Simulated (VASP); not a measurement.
# BaTaH5 (P4/mmm) in VASP: single point with PBE

Aim: the single point of BaTaH5 with PBE.

All numbers are computed with VASP 6.6.1; they aren't measurements. Logs are shortened: lines on timing, memory, paths and dates and some standing lists are left out, and cuts for length are marked.

## Step 1: The cell of the first run

It takes space group P4/mmm (No. 123, tetragonal). The conventional cell has a = 3.361 Å, b = 3.361 Å, c = 6.958 Å, α = 90.00°, β = 90.00°, γ = 90.00°. Ba (site symmetry 4/mmm) has 12 H at 2.38 to 2.91 Å within 3.1 Å. Within 2.7 Å of Ta (site symmetry 4/mmm) lie 8 H at 2.01 Å. Within 3.1 Å of H (site symmetry 4/mmm) lie 4 Ba at 2.38 Å and 8 H at 2.91 Å. Within 2.7 Å of H (site symmetry 2mm) lie 2 Ta at 2.01 Å and 5 H at 2.22 to 2.38 Å.

The cell was generated, and may not be a known phase.

## Step 2: Single point, PBE

Input file INCAR:

```
SYSTEM = BaTaH5
  PREC = Accurate
  ENCUT = 500
  EDIFF = 1E-6
  ISMEAR = 0
  SIGMA = 0.1
  LREAL = .False.
  LASPH = .True.
  NELM = 120
  ALGO = Normal
  ISIF = 2
  LWAVE = .False.
  LCHARG = .True.
  GGA = PE
  LELF = .True.
  LVHAR = .True.
  NBANDS = 23
  GGA_COMPAT = .False.
```

Input file KPOINTS:

```
Automatic mesh
0
Gamma
  6 6 4
  0 0 0
```

Input file POSCAR:

```
BaTaH5
1.0
    3.3609449115      0.0000000000      0.0000000000
    0.0000000000      3.3609449115      0.0000000000
    0.0000000000      0.0000000000      6.9582888155
Ba Ta H
1 1 5
Direct
    0.0000000000      0.0000000000      0.0000000000
    0.0000000000      0.0000000000      0.5000000000
    0.5000000000      0.5000000000      0.0000000000
    0.5000000000      0.0000000000      0.6592008208
    0.0000000000      0.5000000000      0.6592008208
    0.5000000000      0.0000000000      0.3407991792
    0.0000000000      0.5000000000      0.3407991792
```

Potentials or basis: VASP PAW PBE potentials, release 64 (Ba_sv, Ta_sv_GW, H).

Run with:

```sh
> cat potpaw_PBE.64/Ba_sv/POTCAR potpaw_PBE.64/Ta_sv_GW/POTCAR potpaw_PBE.64/H/POTCAR > POTCAR
> mpirun -np 1 vasp_std > vasp.out
```

OUTCAR:

```text
SYSTEM = BaTaH5
   PREC = Accurate
   ENCUT = 500
   EDIFF = 1E-6
   ISMEAR = 0
   LREAL = .False.
   LASPH = .True.
   NELM = 120
   ISIF = 2
   GGA = PE

 ion  position               nearest neighbor table
   1  0.000  0.000  0.000-   3 2.38   3 2.38   3 2.38   3 2.38   2 3.48   2 3.48
   2  0.000  0.000  0.500-   4 2.01   5 2.01   6 2.01   7 2.01   5 2.01   7 2.01   4 2.01   6 2.01
                             1 3.48   1 3.48
   3  0.500  0.500  0.000-   1 2.38   1 2.38   1 2.38   1 2.38
   4  0.500  0.000  0.659-   2 2.01   2 2.01
   5  0.000  0.500  0.659-   2 2.01   2 2.01
   6  0.500  0.000  0.341-   2 2.01   2 2.01
   7  0.000  0.500  0.341-   2 2.01   2 2.01

  LATTYP: Found a simple tetragonal cell.
 ALAT       =     3.3609449115
 C/A-ratio  =     2.0703370626

  Lattice vectors:

 A1 = (   3.3609449115,   0.0000000000,   0.0000000000)
 A2 = (   0.0000000000,   3.3609449115,   0.0000000000)
 A3 = (   0.0000000000,   0.0000000000,   6.9582888155)

Analysis of symmetry for initial positions (statically):
=====================================================================
 Subroutine PRICEL returns:
 Original cell was already a primitive cell.

 Routine SETGRP: Setting up the symmetry group for a
 simple tetragonal supercell.

 Subroutine GETGRP returns: Found 16 space group operations
 (whereof 16 operations were pure point group operations)
 out of a pool of 16 trial point group operations.

The static configuration has the point symmetry D_4h.

Analysis of symmetry for dynamics (positions and initial velocities):
=====================================================================
 Subroutine PRICEL returns:
 Original cell was already a primitive cell.

 Routine SETGRP: Setting up the symmetry group for a
 simple tetragonal supercell.

 Subroutine GETGRP returns: Found 16 space group operations
 (whereof 16 operations were pure point group operations)
 out of a pool of 16 trial point group operations.

The dynamic configuration has the point symmetry D_4h.

 Subroutine INISYM returns: Found 16 space group operations
 (whereof 16 operations are pure point group operations),
 and found     1 'primitive' translations

----------------------------------------------------------------------------------------

                                     Primitive cell

  volume of cell :      78.6005

  direct lattice vectors                    reciprocal lattice vectors
     3.360944911  0.000000000  0.000000000     0.297535374  0.000000000  0.000000000
     0.000000000  3.360944911  0.000000000     0.000000000  0.297535374  0.000000000
     0.000000000  0.000000000  6.958288815     0.000000000  0.000000000  0.143713494

  length of vectors
     3.360944911  3.360944911  6.958288815     0.297535374  0.297535374  0.143713494

  position of ions in fractional coordinates (direct lattice)
     0.000000000  0.000000000  0.000000000
     0.000000000  0.000000000  0.500000000
     0.500000000  0.500000000  0.000000000
     0.500000000  0.000000000  0.659200821
     0.000000000  0.500000000  0.659200821
     0.500000000  0.000000000  0.340799179
     0.000000000  0.500000000  0.340799179

  ion indices of the primitive-cell ions
   primitive index   ion index
                 1           1
                 2           2
                 3           3
                 4           4
                 5           5
                 6           6
                 7           7

----------------------------------------------------------------------------------------

 KPOINTS: Automatic mesh

Automatic generation of k-mesh.
 Grid dimensions read from file:
 generate k-points for:    6    6    4

 Generating k-lattice:

  Cartesian coordinates                     Fractional coordinates (reciprocal lattice)
     0.049589229  0.000000000  0.000000000     0.166666667  0.000000000  0.000000000
     0.000000000  0.049589229  0.000000000     0.000000000  0.166666667  0.000000000
     0.000000000  0.000000000  0.035928374     0.000000000  0.000000000  0.250000000

  Length of vectors
     0.049589229  0.049589229  0.035928374

  Shift w.r.t. Gamma in fractional coordinates (k-lattice)
     0.000000000  0.000000000  0.000000000

 Subroutine IBZKPT returns following result:
 ===========================================

 Found     30 irreducible k-points:

 Following reciprocal coordinates:
            Coordinates               Weight
  0.000000  0.000000  0.000000      1.000000
  0.166667  0.000000  0.000000      4.000000
  0.333333  0.000000  0.000000      4.000000
  0.500000  0.000000  0.000000      2.000000
  0.166667  0.166667  0.000000      4.000000
  0.333333  0.166667  0.000000      8.000000
[... 16 lines left out ...]
  0.333333  0.000000  0.500000      4.000000
  0.500000  0.000000  0.500000      2.000000
 [... further k-points ...]
   k-points           NKPTS =     30   k-points in BZ     NKDIM =     30   number of bands    NBANDS=     23
   number of dos      NEDOS =    301   number of ions     NIONS =      7
   total plane-waves  NPLWV =  42336
   dimension x,y,z NGX =    28 NGY =   28 NGZ =   54
   dimension x,y,z NGXF=    56 NGYF=   56 NGZF=  108
   ions per type =               1   1   5
   NGX,Y,Z   is equivalent  to a cutoff of  13.85, 13.85, 12.90 a.u.
   NGXF,Y,Z  is equivalent  to a cutoff of  27.70, 27.70, 25.80 a.u.
 SYSTEM =  BaTaH5
   PREC   = accura    normal or accurate (medium, high low for compatibility)
   ISTART =      0    job   : 0-new  1-cont  2-samecut
   ICHARG =      2    charge: 1-file 2-atom 10-const
   ISPIN  =      1    spin polarized calculation?
   LNONCOLLINEAR =      F non collinear calculations
   LSORBIT =      F    spin-orbit coupling
   LASPH  =      T    aspherical Exc in radial PAW
   ENCUT  =  500.0 eV  36.75 Ry    6.06 a.u.   6.13  6.13 12.69*2*pi/ulx,y,z
   NELM   =    120;   NELMIN=  2; NELMDL= -5     # of ELM steps
   EDIFF  = 0.1E-05   stopping-criterion for ELM
   LREAL  =      F    real-space projection
   EDIFFG = 0.1E-04   stopping-criterion for IOM
   NSW    =      0    number of steps for IOM
   IBRION =     -1    ionic relax: 0-MD 1-quasi-New 2-CG
   NFREE  =      0    steps in history (QN), initial steepest desc. (CG)
   ISIF   =      2    stress and relaxation
   ISYM   =      2    0-nonsym 1-usesym 2-fastsym
   POTIM  = 0.5000    time-step for ionic-motion
   TEBEG  =    0.0;   TEEND  =   0.0 temperature during run
   PSTRESS=    0.0 pullay stress
   NELECT =      28.0000    total number of electrons
   NUPDOWN=      -1.0000    fix difference up-down
   EMIN   =  10.00;   EMAX   =-10.00  energy-range for DOS
   EFERMI =   0.00;   METHOD = LEGACY
   ISMEAR =     0;   SIGMA  =   0.10  broadening in eV -4-tet -1-fermi 0-gaus
   EFERMI_NEDOS =   21; number of points for ismear=-14 and -15
   IALGO  =     38    algorithm
   IMIX   =      4    mixing-type and parameters
     AMIX     =   0.40;   BMIX     =  1.00
     AMIX_MAG =   1.60;   BMIX_MAG =  1.00
  volume/ion in A,a.u.               =      11.23        75.77
  Fermi-wavevector in a.u.,A,eV,Ry     =   1.160519  2.193064 18.324400  1.346805
  Thomas-Fermi vector in A             =   2.297101
   LORBIT       =      0    0 simple, 1 ext, 2 COOP (PROOUT), +10 PAW based schemes
   GGA     = PE    functional components
   LHFCALC =     F    Hartree Fock is set to
   AEXX    =    0.0000 exact exchange contribution
   IVDW    =     0    specifies the selected vdW correction
   LEPSILON=     F    determine dielectric tensor
   LRPA    =     F    only Hartree local field effects (RPA)
 non-spin polarized calculation
 Gauss-broadening in eV      SIGMA  =   0.10
  energy-cutoff  :      500.00
  volume of cell :       78.60
 maximum number of plane-waves:      2024
 NGX is ok and might be reduce to    28

 number of electron      27.9999995 magnetization

 Free energy of the ion-electron system (eV)
  ---------------------------------------------------
  ext. energy  EPLUGINS =         0.00000000
  ---------------------------------------------------
  free energy    TOTEN  =       -33.10099891 eV

  energy without entropy =      -33.08804830  energy(sigma->0) =      -33.09452361

 E-fermi :   4.0033     XC(G=0):  -9.9319

 val. band max:        3.9785924797   @ k =   0.3333   0.3333   0.0000
 cond. band min:       4.0046939021   @ k =   0.5000   0.3333   0.2500
 fundamental gap:      0.0261014224
 Fermi energy:         4.0032609752

 k-point     1 :       0.0000    0.0000    0.0000
  band No.  band energies     occupation
      1     -64.6660      2.00000
      2     -31.0426      2.00000
      3     -31.0426      2.00000
      4     -30.9082      2.00000
      5     -24.1299      2.00000
      6      -9.4608      2.00000
[... 15 lines left out ...]
     22      11.2626      0.00000
     23      11.3531      0.00000

 k-point     2 :       0.1667    0.0000    0.0000
  band No.  band energies     occupation
      1     -64.6644      2.00000
      2     -31.0888      2.00000
      3     -31.0393      2.00000
      4     -30.9020      2.00000
      5     -24.0454      2.00000
      6      -9.3619      2.00000
[... 15 lines left out ...]
     22      10.5163      0.00000
     23      10.6363      0.00000

 k-point     3 :       0.3333    0.0000    0.0000
  band No.  band energies     occupation
      1     -64.6614      2.00000
      2     -31.1803      2.00000
      3     -31.0328      2.00000
      4     -30.8897      2.00000
      5     -23.8682      2.00000
      6     -10.2849      2.00000
[... 15 lines left out ...]
     22      10.8167      0.00000
     23      10.8815      0.00000
[... 495 lines left out ...]
 k-point    23 :       0.3333    0.0000    0.5000
  band No.  band energies     occupation
      1     -64.6615      2.00000
      2     -31.1803      2.00000
      3     -31.0328      2.00000
      4     -30.8902      2.00000
      5     -23.8663      2.00000
      6     -10.2864      2.00000
[... 15 lines left out ...]
     22      10.2140      0.00000
     23      10.4781      0.00000

 k-point    24 :       0.5000    0.0000    0.5000
  band No.  band energies     occupation
      1     -64.6600      2.00000
      2     -31.2256      2.00000
      3     -31.0297      2.00000
      4     -30.8841      2.00000
      5     -23.7731      2.00000
      6     -10.8389      2.00000
[... 15 lines left out ...]
     22      10.4103      0.00000
     23      10.5069      0.00000

 [... further k-points ...]

------------------------ aborting loop because EDIFF is reached ----------------------------------------

  FORCE on cell =-STRESS in cart. coord.  units (eV):
  Direction    XX          YY          ZZ          XY          YZ          ZX
  --------------------------------------------------------------------------------------
  -------------------------------------------------------------------------------------
  Total        0.5949398      0.5949398      0.0809805      0.0000000      0.0000000      0.0000000
  in kB       12.1271401     12.1271401      1.6506909      0.0000000      0.0000000      0.0000000
  external PRESSURE =       8.6349904 kB  Pullay stress =       0.0000000 kB

 VOLUME and BASIS-vectors are now :
 -----------------------------------------------------------------------------
  energy-cutoff  :      500.00
  volume of cell :       78.60
      direct lattice vectors                 reciprocal lattice vectors
     3.360944911  0.000000000  0.000000000     0.297535374  0.000000000  0.000000000
     0.000000000  3.360944911  0.000000000     0.000000000  0.297535374  0.000000000
     0.000000000  0.000000000  6.958288815     0.000000000  0.000000000  0.143713494

 POSITION                                       TOTAL-FORCE (eV/Angst)
 -----------------------------------------------------------------------------------
      0.00000      0.00000      0.00000        -0.000000     -0.000000     -0.000000
      0.00000      0.00000      3.47914        -0.000000     -0.000000     -0.000000
      1.68047      1.68047      0.00000        -0.000000     -0.000000     -0.000000
      1.68047      0.00000      4.58691        -0.000000      0.000000     -0.018128
      0.00000      1.68047      4.58691        -0.000000      0.000000     -0.018128
      1.68047      0.00000      2.37138         0.000000     -0.000000      0.018128
      0.00000      1.68047      2.37138         0.000000      0.000000      0.018128
 -----------------------------------------------------------------------------------
    total drift:                               -0.000000      0.000000      0.000000

  FREE ENERGIE OF THE ION-ELECTRON SYSTEM (eV)
  ---------------------------------------------------
  free  energy   TOTEN  =       -33.1009989141 eV

  energy  without entropy=      -33.0880482997  energy(sigma->0) =      -33.09452361
```

Wall time 61 s (1 thread of Intel Xeon Platinum 8259CL at 2.50GHz (Skylake/Cascade Lake), shared host); peak memory 0.23 GiB.

Results:

| Item | Value |
| --- | --- |
| Free energy | -33.1010 eV |
| Pressure | 0.9 GPa |
| Largest force | 0.018 eV/Å |
| Band gap on the k mesh | zero (bands 14 and 15 overlap by 1.11 eV) |

Forces in eV/Å, atoms in the order of the input:
```
Ba   0.000  0.000  0.000
Ta   0.000  0.000  0.000
H    0.000  0.000  0.000
H    0.000  0.000 -0.018
H    0.000  0.000 -0.018
H    0.000  0.000  0.018
H    0.000  0.000  0.018
```

Stress tensor (GPa, compression positive):
```
1.21 0.00 0.00
0.00 1.21 0.00
0.00 0.00 0.17
```

Caveat: spin-orbit coupling is left out, which moves the levels of the heavy elements.

The gap in the log of VASP goes by the Fermi energy; the results here count the filled bands.